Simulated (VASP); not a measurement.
# MgO (Fm-3m) in VASP: a series of runs

Runs on MgO. Level: PBEsol. Tasks: single point, relaxation of cell and atoms.

Program: VASP 6.6.1. These are calculated values, not measurements. Logs are shortened: lines on timing, memory, paths and dates and some standing lists are left out, and cuts for length are marked.

## (1) The cell of the first run

It takes space group Fm-3m (No. 225, cubic). The conventional cell has a = 4.113 Å, b = 4.113 Å, c = 4.113 Å, α = 90.00°, β = 90.00°, γ = 90.00°. Within 2.7 Å of Mg (site symmetry m-3m) lie 6 O at 2.06 Å. O (site symmetry m-3m) has 6 Mg at 2.06 Å within 2.7 Å.

## (2) Single point, PBEsol

INCAR reads:

```
PREC     = Accurate       # precision mode
ENCUT    = 600            # plane-wave cutoff, eV
EDIFF    = 1E-6           # SCF threshold, eV
ISMEAR   = 0              # smearing method
SIGMA    = 0.02           # smearing width, eV
LREAL    = False          # projectors in reciprocal space
LASPH    = True           # aspherical terms in the spheres
NELM     = 120            # most SCF steps
ALGO     = Normal         # electronic algorithm
ISIF     = 2              # what is computed and relaxed
LWAVE    = False          # write WAVECAR
LCHARG   = False          # write CHGCAR
GGA      = PS             # functional
NBANDS   = 11             # bands
GGA_COMPAT= False
```

KPOINTS reads:

```
regular mesh
0
Gamma
  10 10 10
```

POSCAR reads:

```
MgO
1.0
    0.0000000000      2.0566416599      2.0566416599
    2.0566416599      0.0000000000      2.0566416599
    2.0566416599      2.0566416599      0.0000000000
Mg O
1 1
Direct
    0.0000000000      0.0000000000      0.0000000000
    0.5000000000      0.5000000000      0.5000000000
```

Potentials or basis: VASP PAW PBE potentials, release 64 (Mg, O).

Run with:

```bash
> cat potpaw_PBE.64/Mg/POTCAR potpaw_PBE.64/O/POTCAR > POTCAR
> mpirun -np 1 vasp_std > vasp.out
```

OUTCAR:

```text
PREC = Accurate
   ENCUT = 600
   EDIFF = 1E-6
   ISMEAR = 0
   LREAL = False
   LASPH = True
   NELM = 120
   ISIF = 2
   GGA = PS

 ion  position               nearest neighbor table
   1  0.000  0.000  0.000-   2 2.06   2 2.06   2 2.06   2 2.06   2 2.06   2 2.06
   2  0.500  0.500  0.500-   1 2.06   1 2.06   1 2.06   1 2.06   1 2.06   1 2.06

  LATTYP: Found a face centered cubic cell.
 ALAT       =     4.1132833198

  Lattice vectors:

 A1 = (   0.0000000000,   2.0566416599,   2.0566416599)
 A2 = (   2.0566416599,   0.0000000000,   2.0566416599)
 A3 = (   2.0566416599,   2.0566416599,   0.0000000000)

Analysis of symmetry for initial positions (statically):
=====================================================================
 Subroutine PRICEL returns:
 Original cell was already a primitive cell.

 Routine SETGRP: Setting up the symmetry group for a
 face centered cubic supercell.

 Subroutine GETGRP returns: Found 48 space group operations
 (whereof 48 operations were pure point group operations)
 out of a pool of 48 trial point group operations.

The static configuration has the point symmetry O_h .

Analysis of symmetry for dynamics (positions and initial velocities):
=====================================================================
 Subroutine PRICEL returns:
 Original cell was already a primitive cell.

 Routine SETGRP: Setting up the symmetry group for a
 face centered cubic supercell.

 Subroutine GETGRP returns: Found 48 space group operations
 (whereof 48 operations were pure point group operations)
 out of a pool of 48 trial point group operations.

The dynamic configuration has the point symmetry O_h .

 Subroutine INISYM returns: Found 48 space group operations
 (whereof 48 operations are pure point group operations),
 and found     1 'primitive' translations

----------------------------------------------------------------------------------------

                                     Primitive cell

  volume of cell :      17.3983

  direct lattice vectors                    reciprocal lattice vectors
     0.000000000  2.056641660  2.056641660    -0.243114787  0.243114787  0.243114787
     2.056641660  0.000000000  2.056641660     0.243114787 -0.243114787  0.243114787
     2.056641660  2.056641660  0.000000000     0.243114787  0.243114787 -0.243114787

  length of vectors
     2.908530528  2.908530528  2.908530528     0.421087164  0.421087164  0.421087164

  position of ions in fractional coordinates (direct lattice)
     0.000000000  0.000000000  0.000000000
     0.500000000  0.500000000  0.500000000

  ion indices of the primitive-cell ions
   primitive index   ion index
                 1           1
                 2           2

----------------------------------------------------------------------------------------

 KPOINTS: regular mesh

Automatic generation of k-mesh.
 Grid dimensions read from file:
 generate k-points for:   10   10   10

 Generating k-lattice:

  Cartesian coordinates                     Fractional coordinates (reciprocal lattice)
    -0.024311479  0.024311479  0.024311479     0.100000000  0.000000000  0.000000000
     0.024311479 -0.024311479  0.024311479     0.000000000  0.100000000  0.000000000
     0.024311479  0.024311479 -0.024311479     0.000000000  0.000000000  0.100000000

  Length of vectors
     0.042108716  0.042108716  0.042108716

  Shift w.r.t. Gamma in fractional coordinates (k-lattice)
     0.000000000  0.000000000  0.000000000

 Subroutine IBZKPT returns following result:
 ===========================================

 Found     47 irreducible k-points:

 Following reciprocal coordinates:
            Coordinates               Weight
  0.000000  0.000000  0.000000      1.000000
  0.100000  0.000000  0.000000      8.000000
  0.200000  0.000000  0.000000      8.000000
  0.300000  0.000000  0.000000      8.000000
  0.400000  0.000000  0.000000      8.000000
  0.500000  0.000000  0.000000      4.000000
[... 16 lines left out ...]
  0.300000  0.300000  0.000000      6.000000
  0.400000  0.300000  0.000000     24.000000
 [... further k-points ...]
   k-points           NKPTS =     47   k-points in BZ     NKDIM =     47   number of bands    NBANDS=     11
   number of dos      NEDOS =    301   number of ions     NIONS =      2
   total plane-waves  NPLWV =  13824
   dimension x,y,z NGX =    24 NGY =   24 NGZ =   24
   dimension x,y,z NGXF=    48 NGYF=   48 NGZF=   48
   ions per type =               1   1
   NGX,Y,Z   is equivalent  to a cutoff of  13.72, 13.72, 13.72 a.u.
   NGXF,Y,Z  is equivalent  to a cutoff of  27.44, 27.44, 27.44 a.u.
 SYSTEM =  unknown system
   PREC   = accura    normal or accurate (medium, high low for compatibility)
   ISTART =      0    job   : 0-new  1-cont  2-samecut
   ICHARG =      2    charge: 1-file 2-atom 10-const
   ISPIN  =      1    spin polarized calculation?
   LNONCOLLINEAR =      F non collinear calculations
   LSORBIT =      F    spin-orbit coupling
   LASPH  =      T    aspherical Exc in radial PAW
   ENCUT  =  600.0 eV  44.10 Ry    6.64 a.u.   5.81  5.81  5.81*2*pi/ulx,y,z
   NELM   =    120;   NELMIN=  2; NELMDL= -5     # of ELM steps
   EDIFF  = 0.1E-05   stopping-criterion for ELM
   LREAL  =      F    real-space projection
   EDIFFG = 0.1E-04   stopping-criterion for IOM
   NSW    =      0    number of steps for IOM
   IBRION =     -1    ionic relax: 0-MD 1-quasi-New 2-CG
   NFREE  =      0    steps in history (QN), initial steepest desc. (CG)
   ISIF   =      2    stress and relaxation
   ISYM   =      2    0-nonsym 1-usesym 2-fastsym
   POTIM  = 0.5000    time-step for ionic-motion
   TEBEG  =    0.0;   TEEND  =   0.0 temperature during run
   PSTRESS=    0.0 pullay stress
   NELECT =       8.0000    total number of electrons
   NUPDOWN=      -1.0000    fix difference up-down
   EMIN   =  10.00;   EMAX   =-10.00  energy-range for DOS
   EFERMI =   0.00;   METHOD = LEGACY
   ISMEAR =     0;   SIGMA  =   0.02  broadening in eV -4-tet -1-fermi 0-gaus
   EFERMI_NEDOS =   21; number of points for ismear=-14 and -15
   IALGO  =     38    algorithm
   IMIX   =      4    mixing-type and parameters
     AMIX     =   0.40;   BMIX     =  1.00
     AMIX_MAG =   1.60;   BMIX_MAG =  1.00
  volume/ion in A,a.u.               =       8.70        58.70
  Fermi-wavevector in a.u.,A,eV,Ry     =   1.263580  2.387821 21.723542  1.596635
  Thomas-Fermi vector in A             =   2.396930
   LORBIT       =      0    0 simple, 1 ext, 2 COOP (PROOUT), +10 PAW based schemes
   GGA     = PS    functional components
   LHFCALC =     F    Hartree Fock is set to
   AEXX    =    0.0000 exact exchange contribution
   IVDW    =     0    specifies the selected vdW correction
   LEPSILON=     F    determine dielectric tensor
   LRPA    =     F    only Hartree local field effects (RPA)
 non-spin polarized calculation
 Gauss-broadening in eV      SIGMA  =   0.02
  energy-cutoff  :      600.00
  volume of cell :       17.40
 maximum number of plane-waves:       589
   NGX = 11   NGY = 11   NGZ = 11

 number of electron       7.9999997 magnetization

 Free energy of the ion-electron system (eV)
  ---------------------------------------------------
  ext. energy  EPLUGINS =         0.00000000
  ---------------------------------------------------
  free energy    TOTEN  =       -12.46650593 eV

  energy without entropy =      -12.46650593  energy(sigma->0) =      -12.46650593

 E-fermi :   3.7980     XC(G=0): -11.6592

 val. band max:        3.6213154211   @ k =   0.0000   0.0000   0.0000
 cond. band min:       8.9763723284   @ k =   0.0000   0.0000   0.0000
 fundamental gap:      5.3550569073
 Fermi energy:         3.7980277160

 k-point     1 :       0.0000    0.0000    0.0000
  band No.  band energies     occupation
      1     -13.9696      2.00000
      2       3.6213      2.00000
      3       3.6213      2.00000
      4       3.6213      2.00000
      5       8.9764      0.00000
      6      19.6479      0.00000
      7      19.6479      0.00000
      8      19.6479      0.00000
      9      23.6821      0.00000
     10      25.6520      0.00000
     11      25.6520      0.00000

 k-point     2 :       0.1000    0.0000    0.0000
  band No.  band energies     occupation
      1     -13.8483      2.00000
      2       2.9437      2.00000
      3       3.5433      2.00000
      4       3.5434      2.00000
      5       9.6012      0.00000
      6      18.3653      0.00000
      7      19.9167      0.00000
      8      19.9167      0.00000
      9      25.0245      0.00000
     10      25.0245      0.00000
     11      25.4919      0.00000

 k-point     3 :       0.2000    0.0000    0.0000
  band No.  band energies     occupation
      1     -13.5126      2.00000
      2       1.5324      2.00000
      3       3.3466      2.00000
      4       3.3466      2.00000
      5      10.7799      0.00000
      6      16.8822      0.00000
      7      20.4986      0.00000
      8      20.4986      0.00000
      9      24.3619      0.00000
     10      24.3619      0.00000
     11      26.8894      0.00000

 k-point     4 :       0.3000    0.0000    0.0000
  band No.  band energies     occupation
      1     -13.0541      2.00000
      2       0.0883      2.00000
      3       3.1159      2.00000
      4       3.1159      2.00000
      5      11.6090      0.00000
      6      16.3707      0.00000
      7      20.7636      0.00000
      8      20.7636      0.00000
      9      24.7822      0.00000
     10      24.7822      0.00000
     11      26.3295      0.00000
[... 239 lines left out ...]
 k-point    22 :      -0.2000    0.2000    0.0000
  band No.  band energies     occupation
      1     -12.9191      2.00000
      2       0.3045      2.00000
      3       2.1414      2.00000
      4       3.1065      2.00000
      5      12.6779      0.00000
      6      15.7426      0.00000
      7      19.4297      0.00000
      8      22.1663      0.00000
      9      22.4590      0.00000
     10      25.6784      0.00000
     11      29.5972      0.00000

 k-point    23 :       0.3000    0.3000    0.0000
  band No.  band energies     occupation
      1     -12.8230      2.00000
      2       0.2299      2.00000
      3       2.5946      2.00000
      4       2.5946      2.00000
      5      13.1598      0.00000
      6      13.9896      0.00000
      7      18.7270      0.00000
      8      22.2902      0.00000
      9      22.2902      0.00000
     10      28.4490      0.00000
     11      32.4059      0.00000

 k-point    24 :       0.4000    0.3000    0.0000
  band No.  band energies     occupation
      1     -12.5320      2.00000
      2      -0.2467      2.00000
      3       2.1903      2.00000
      4       2.4330      2.00000
      5      13.5587      0.00000
      6      14.0913      0.00000
      7      17.8721      0.00000
      8      22.6127      0.00000
      9      22.8313      0.00000
     10      29.2660      0.00000
     11      31.9753      0.00000

 [... further k-points ...]

------------------------ aborting loop because EDIFF is reached ----------------------------------------

  FORCE on cell =-STRESS in cart. coord.  units (eV):
  Direction    XX          YY          ZZ          XY          YZ          ZX
  --------------------------------------------------------------------------------------
  -------------------------------------------------------------------------------------
  Total        1.3773686      1.3773686      1.3773686      0.0000000     -0.0000000     -0.0000000
  in kB      126.8396056    126.8396056    126.8396056      0.0000000     -0.0000000     -0.0000000
  external PRESSURE =     126.8396056 kB  Pullay stress =       0.0000000 kB

 VOLUME and BASIS-vectors are now :
 -----------------------------------------------------------------------------
  energy-cutoff  :      600.00
  volume of cell :       17.40
      direct lattice vectors                 reciprocal lattice vectors
     0.000000000  2.056641660  2.056641660    -0.243114787  0.243114787  0.243114787
     2.056641660  0.000000000  2.056641660     0.243114787 -0.243114787  0.243114787
     2.056641660  2.056641660  0.000000000     0.243114787  0.243114787 -0.243114787

 POSITION                                       TOTAL-FORCE (eV/Angst)
 -----------------------------------------------------------------------------------
      0.00000      0.00000      0.00000        -0.000000     -0.000000      0.000000
      2.05664      2.05664      2.05664         0.000000      0.000000      0.000000
 -----------------------------------------------------------------------------------
    total drift:                               -0.000000     -0.000000      0.000000

  FREE ENERGIE OF THE ION-ELECTRON SYSTEM (eV)
  ---------------------------------------------------
  free  energy   TOTEN  =       -12.4665059340 eV

  energy  without entropy=      -12.4665059340  energy(sigma->0) =      -12.46650593
```

Run time: 10 s. Hardware: 1 thread of Intel Xeon 8259CL, shared host; peak memory 0.14 GiB.

Results:

```yaml
Free_energy: -12.4665 eV
Pressure: 12.7 GPa
Band_gap_on_the_k_mesh: 5.36 eV
```

Caveat: the cell stands under pressure; the PAW data sets were made with another functional, which shifts forces and pressure a little. A hybrid or GW would open this gap; PBEsol tends to underestimate it.

## (3) Relaxation of cell and atoms, PBEsol, target pressure 13.3 GPa, at which the enthalpy is minimised

INCAR reads:

```
SYSTEM = MgO
PREC     = Accurate       ! precision mode
ENCUT    = 600            ! plane-wave cutoff, eV
EDIFF    = 1E-7           ! SCF threshold, eV
ISMEAR   = 0              ! smearing method
SIGMA    = 0.1            ! smearing width, eV
LREAL    = .FALSE.        ! projectors in reciprocal space
LASPH    = .TRUE.         ! aspherical terms in the spheres
NELM     = 120            ! most SCF steps
ALGO     = Normal         ! electronic algorithm
ISIF     = 3              ! what is computed and relaxed
LWAVE    = .FALSE.        ! write WAVECAR
LCHARG   = .FALSE.        ! write CHGCAR
GGA      = PS             ! functional
IBRION   = 2              ! ionic algorithm
NSW      = 80             ! ionic steps
EDIFFG   = -0.05          ! ionic threshold
PSTRESS  = 133.0        
GGA_COMPAT= .FALSE.      
NELMIN   = 4
```

KPOINTS reads:

```
Automatic mesh
0
G
  8 8 8
  0 0 0
```

POSCAR is that of step 2.

Potentials or basis: VASP PAW PBE potentials, release 64 (Mg, O).

Run with:

```bash
> cat potpaw_PBE.64/Mg/POTCAR potpaw_PBE.64/O/POTCAR > POTCAR
> mpirun -np 1 vasp_std > vasp.out
```

It took 7.9 s on 1 thread of Intel Xeon 8259CL, shared host; peak memory 0.14 GiB.

Results (log left out):

```
Free energy             : -12.4665 eV
Pressure after relaxing : 12.7 GPa
Band gap on the k mesh  : 5.36 eV
```

Final structure:
```
CELL_PARAMETERS angstrom
0.00000 2.05664 2.05664
2.05664 0.00000 2.05664
2.05664 2.05664 0.00000
ATOMIC_POSITIONS crystal
Mg 0.00000 0.00000 0.00000
O 0.50000 0.50000 0.50000
```

Levels at points of the mesh, in eV from the valence-band top:
| k point | band 2 | band 3 | band 4 | band 5 | band 6 | band 7 |
| --- | --- | --- | --- | --- | --- | --- |
| (0.00, 0.00, 0.00) | 0.00 | 0.00 | 0.00 | 5.36 | 16.03 | 16.03 |
| (0.50, 0.00, 0.00) | -5.01 | -0.75 | -0.75 | 8.20 | 13.32 | 16.92 |
| (0.50, 0.50, 0.00) | -4.45 | -1.47 | -1.47 | 8.99 | 10.67 | 13.74 |

Caveat: the relaxation stopped at its first step, so nothing moved; the cell is relaxed towards a set pressure, so the run minimises the enthalpy, not the energy; the PAW data sets were made with another functional, which shifts forces and pressure a little.

[end of part 1 of 2]
